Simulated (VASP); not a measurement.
# Ga (Im-3m) in VASP: a series of runs, part 2 of 2

VASP 6.6.1. The steps go on from the part before.

## Step 3: Relaxation of cell and atoms, PBEsol

This run uses another cell than the first one, of 15.04 Å³/atom.

Contents of INCAR:

```
PREC = Accurate
ENCUT = 500
EDIFF = 1E-7
ISMEAR = -1
SIGMA = 0.05
LREAL = F
LASPH = T
NELM = 120
ALGO = Normal
ISIF = 3
LWAVE = F
LCHARG = F
GGA = PS
IBRION = 2
NSW = 60
EDIFFG = -0.03
GGA_COMPAT = F
NELMIN = 4
```

Contents of KPOINTS:

```
regular mesh
0
Gamma
  10 10 10
```

Contents of POSCAR:

```
Ga
1.0
    1.5550000000      1.5550000000      1.5550000000
   -1.5550000000      1.5550000000      1.5550000000
   -1.5550000000     -1.5550000000      1.5550000000
Ga
1
Direct
    0.0000000000      0.0000000000      0.0000000000
```

Potentials or basis: VASP PAW PBE potentials, release 64 (Ga_d).

Command:

```
> cat potpaw_PBE.64/Ga_d/POTCAR > POTCAR
> mpirun -np 1 vasp_std > vasp.out
```

OUTCAR:

```text
PREC = Accurate
   ENCUT = 500
   EDIFF = 1E-7
   ISMEAR = -1
   LREAL = F
   LASPH = T
   NELM = 120
   ISIF = 3
   GGA = PS
   IBRION = 2
   NSW = 60
   EDIFFG = -0.03
   NELMIN = 4

 ion  position               nearest neighbor table
   1  0.000  0.000  0.000-

  LATTYP: Found a body centered cubic cell.
 ALAT       =     3.1100000000

  Lattice vectors:

 A1 = (   1.5550000000,  -1.5550000000,  -1.5550000000)
 A2 = (   1.5550000000,   1.5550000000,   1.5550000000)
 A3 = (  -1.5550000000,  -1.5550000000,   1.5550000000)

Analysis of symmetry for initial positions (statically):
=====================================================================
 Subroutine PRICEL returns:
 Original cell was already a primitive cell.

 Routine SETGRP: Setting up the symmetry group for a
 body centered cubic supercell.

 Subroutine GETGRP returns: Found 48 space group operations
 (whereof 48 operations were pure point group operations)
 out of a pool of 48 trial point group operations.

The static configuration has the point symmetry O_h .

Analysis of symmetry for dynamics (positions and initial velocities):
=====================================================================
 Subroutine PRICEL returns:
 Original cell was already a primitive cell.

 Routine SETGRP: Setting up the symmetry group for a
 body centered cubic supercell.

 Subroutine GETGRP returns: Found 48 space group operations
 (whereof 48 operations were pure point group operations)
 out of a pool of 48 trial point group operations.

The dynamic configuration has the point symmetry O_h .

 Subroutine INISYM returns: Found 48 space group operations
 (whereof 48 operations are pure point group operations),
 and found     1 'primitive' translations

----------------------------------------------------------------------------------------

                                     Primitive cell

  volume of cell :      15.0401

  direct lattice vectors                    reciprocal lattice vectors
     1.555000000  1.555000000  1.555000000     0.321543408  0.000000000  0.321543408
    -1.555000000  1.555000000  1.555000000    -0.321543408  0.321543408  0.000000000
    -1.555000000 -1.555000000  1.555000000     0.000000000 -0.321543408  0.321543408

  length of vectors
     2.693339006  2.693339006  2.693339006     0.454731049  0.454731049  0.454731049

  position of ions in fractional coordinates (direct lattice)
     0.000000000  0.000000000  0.000000000

  ion indices of the primitive-cell ions
   primitive index   ion index
                 1           1

----------------------------------------------------------------------------------------

 KPOINTS: regular mesh

Automatic generation of k-mesh.
 Grid dimensions read from file:
 generate k-points for:   10   10   10

 Generating k-lattice:

  Cartesian coordinates                     Fractional coordinates (reciprocal lattice)
     0.032154341  0.000000000  0.032154341     0.100000000  0.000000000  0.000000000
    -0.032154341  0.032154341  0.000000000     0.000000000  0.100000000  0.000000000
     0.000000000 -0.032154341  0.032154341     0.000000000  0.000000000  0.100000000

  Length of vectors
[... 44 lines left out ...]
   NGXF,Y,Z  is equivalent  to a cutoff of  24.69, 24.69, 24.69 a.u.
 SYSTEM =  unknown system
   PREC   = accura    normal or accurate (medium, high low for compatibility)
   ISTART =      0    job   : 0-new  1-cont  2-samecut
   ICHARG =      2    charge: 1-file 2-atom 10-const
   ISPIN  =      1    spin polarized calculation?
   LNONCOLLINEAR =      F non collinear calculations
   LSORBIT =      F    spin-orbit coupling
   LASPH  =      T    aspherical Exc in radial PAW
   ENCUT  =  500.0 eV  36.75 Ry    6.06 a.u.   4.91  4.91  4.91*2*pi/ulx,y,z
   NELM   =    120;   NELMIN=  4; NELMDL= -5     # of ELM steps
   EDIFF  = 0.1E-06   stopping-criterion for ELM
   LREAL  =      F    real-space projection
   EDIFFG = -.3E-01   stopping-criterion for IOM
   NSW    =     60    number of steps for IOM
   IBRION =      2    ionic relax: 0-MD 1-quasi-New 2-CG
   NFREE  =      1    steps in history (QN), initial steepest desc. (CG)
   ISIF   =      3    stress and relaxation
   ISYM   =      2    0-nonsym 1-usesym 2-fastsym
   POTIM  = 0.5000    time-step for ionic-motion
   TEBEG  =    0.0;   TEEND  =   0.0 temperature during run
   PSTRESS=    0.0 pullay stress
   NELECT =      13.0000    total number of electrons
   NUPDOWN=      -1.0000    fix difference up-down
   EMIN   =  10.00;   EMAX   =-10.00  energy-range for DOS
   EFERMI =   0.00;   METHOD = LEGACY
   ISMEAR =    -1;   SIGMA  =   0.05  broadening in eV -4-tet -1-fermi 0-gaus
   EFERMI_NEDOS =   21; number of points for ismear=-14 and -15
   IALGO  =     38    algorithm
   IMIX   =      4    mixing-type and parameters
     AMIX     =   0.40;   BMIX     =  1.00
     AMIX_MAG =   1.60;   BMIX_MAG =  1.00
  volume/ion in A,a.u.               =      15.04       101.50
  Fermi-wavevector in a.u.,A,eV,Ry     =   1.559453  2.946938 33.087912  2.431893
  Thomas-Fermi vector in A             =   2.662809
   LORBIT       =      0    0 simple, 1 ext, 2 COOP (PROOUT), +10 PAW based schemes
   GGA     = PS    functional components
   LHFCALC =     F    Hartree Fock is set to
   AEXX    =    0.0000 exact exchange contribution
   IVDW    =     0    specifies the selected vdW correction
   LEPSILON=     F    determine dielectric tensor
   LRPA    =     F    only Hartree local field effects (RPA)
 conjugate gradient relaxation of ions
 non-spin polarized calculation
  energy-cutoff  :      500.00
  volume of cell :       15.04
 maximum number of plane-waves:       394
   NGX =  9   NGY =  9   NGZ =  9

--------------------------------------- Ionic step        1  -------------------------------------------

 number of electron      12.9999982 magnetization

 Free energy of the ion-electron system (eV)
  ---------------------------------------------------
  ext. energy  EPLUGINS =         0.00000000
  ---------------------------------------------------
  free energy    TOTEN  =        -3.20571256 eV

  energy without entropy =       -3.20363932  energy(sigma->0) =       -3.20467594

------------------------ aborting loop because EDIFF is reached ----------------------------------------

  FORCE on cell =-STRESS in cart. coord.  units (eV):
  Direction    XX          YY          ZZ          XY          YZ          ZX
  --------------------------------------------------------------------------------------
  -------------------------------------------------------------------------------------
  Total        1.5174164      1.5174164      1.5174164     -0.0000000     -0.0000000     -0.0000000
  in kB      161.6457129    161.6457129    161.6457129     -0.0000000     -0.0000000     -0.0000000
  external PRESSURE =     161.6457129 kB  Pullay stress =       0.0000000 kB
[... 57 lines left out ...]
--------------------------------------- Ionic step        3  -------------------------------------------

 number of electron      12.9999975 magnetization

 Free energy of the ion-electron system (eV)
  ---------------------------------------------------
  ext. energy  EPLUGINS =         0.00000000
  ---------------------------------------------------
  free energy    TOTEN  =        -3.32496147 eV

  energy without entropy =       -3.32295683  energy(sigma->0) =       -3.32395915

 E-fermi :   5.8969     XC(G=0): -11.4545

 val. band max:        5.6530234230   @ k =  -0.4000   0.3000   0.0000
 cond. band min:       5.9414837201   @ k =   0.4000   0.2000   0.2000
 fundamental gap:      0.2884602971
 Fermi energy:         5.8969204399

 k-point     1 :       0.0000    0.0000    0.0000
  band No.  band energies     occupation
      1      -8.9628      2.00000
      2      -8.9628      2.00000
      3      -8.9628      2.00000
      4      -8.7455      2.00000
      5      -8.7455      2.00000
      6      -5.5458      2.00000
      7      19.2584      0.00000
      8      19.2584      0.00000
      9      19.2584      0.00000
     10      23.7553      0.00000
[... 287 lines left out ...]
 k-point    24 :       0.5000    0.3000    0.1000
  band No.  band energies     occupation
      1      -8.9870      2.00000
      2      -8.9343      2.00000
      3      -8.8450      2.00000
      4      -8.7654      2.00000
      5      -8.6707      2.00000
      6       0.7869      2.00000
      7       6.0917      0.03985
      8       7.0433      0.00000
      9      15.8046      0.00000
     10      18.8598      0.00000

 [... further k-points ...]

------------------------ aborting loop because EDIFF is reached ----------------------------------------

  FORCE on cell =-STRESS in cart. coord.  units (eV):
  Direction    XX          YY          ZZ          XY          YZ          ZX
  --------------------------------------------------------------------------------------
  -------------------------------------------------------------------------------------
  Total        0.0130968      0.0130968      0.0130968      0.0000000      0.0000000      0.0000000
  in kB        1.1800860      1.1800860      1.1800860      0.0000000      0.0000000      0.0000000
  external PRESSURE =       1.1800860 kB  Pullay stress =       0.0000000 kB
[... 16 lines left out ...]
  FREE ENERGIE OF THE ION-ELECTRON SYSTEM (eV)
  ---------------------------------------------------
  free  energy   TOTEN  =        -3.3249614664 eV

  energy  without entropy=       -3.3229568272  energy(sigma->0) =       -3.32395915

 reached required accuracy - stopping structural energy minimisation
```

OSZICAR:

```text
N       E                     dE             d eps       ncg     rms          rms(c)
DAV:   1     0.314639363389E+02    0.31464E+02   -0.69695E+03  1022   0.232E+03
DAV:   2    -0.241191628477E+01   -0.33876E+02   -0.33148E+02   966   0.226E+02
DAV:   3    -0.326230736336E+01   -0.85039E+00   -0.84931E+00  1096   0.361E+01
DAV:   4    -0.326830200464E+01   -0.59946E-02   -0.59937E-02  1094   0.305E+00
[... 23 lines left out ...]
DAV:   3    -0.333247993487E+01    0.50776E-01   -0.42989E-02  1026   0.444E+00    0.374E-01
DAV:   4    -0.332497034707E+01    0.75096E-02   -0.38126E-03  1252   0.113E+00    0.815E-03
DAV:   5    -0.332496193687E+01    0.84102E-05   -0.55126E-05  1056   0.159E-01    0.626E-03
DAV:   6    -0.332496142953E+01    0.50735E-06   -0.55484E-06  1028   0.420E-02    0.750E-04
DAV:   7    -0.332496146638E+01   -0.36857E-07   -0.19617E-07   676   0.961E-03
   3 F= -.33249615E+01 E0= -.33239591E+01  d E =-.119249E+00
```

CONTCAR:

```text
Ga
   1.00000000000000
     1.6442465265117610    1.6442465265117610    1.6442465265117610
    -1.6442465265117610    1.6442465265117610    1.6442465265117610
    -1.6442465265117610   -1.6442465265117610    1.6442465265117610
  Ga
     1
Direct
     0.0000000000000000    0.0000000000000000    0.0000000000000000

  0.00000000E+00  0.00000000E+00  0.00000000E+00
```

Run time: 18 s. Hardware: 1 thread of Intel Xeon 8481C, shared host; peak memory 0.13 GiB.

What came out:

```
Free energy                           : -3.3250 eV
Relaxed volume                        : 17.78 Å³/atom
Relaxed cell                          : a = 2.848 Å, b = 2.848 Å, c = 2.848 Å, α = 70.53°, β = 109.47°, γ = 70.53°
Space group after relaxing (to 0.1 Å) : Im-3m (No. 229)
Energy gained by relaxing             : 119.2 meV/atom
Ionic steps                           : 3
Pressure after relaxing               : 0.1 GPa
Band gap on the k mesh                : zero (an odd number of electrons rules out a gap without spin polarisation)
```

Step by step:
| step | energy change (eV) | largest force (eV/Å) | pressure (GPa) | volume (Å³) |
| --- | --- | --- | --- | --- |
| 1 | 0.0000 | 0.0000 | 16.16 | 15.04 |
| 2 | -0.1129 | 0.0000 | -2.48 | 18.59 |
| 3 | -0.1192 | 0.0000 | 0.12 | 17.78 |

Final structure:
```cif
data_structure
_symmetry_space_group_name_H-M 'P 1'
_symmetry_Int_Tables_number 1
_cell_length_a 2.8479
_cell_length_b 2.8479
_cell_length_c 2.8479
_cell_angle_alpha 70.529
_cell_angle_beta 109.471
_cell_angle_gamma 70.529
_cell_volume 17.78
loop_
_atom_site_label
_atom_site_type_symbol
_atom_site_fract_x
_atom_site_fract_y
_atom_site_fract_z
_atom_site_occupancy
Ga1 Ga 0.00000 0.00000 0.00000 1
```

Caveat: the volume moved by over 15 % at a fixed basis, so the end points are rough; the PAW data sets were made with another functional, which shifts forces and pressure a little.

The gap in the log of VASP goes by the Fermi energy; the results here count the filled bands.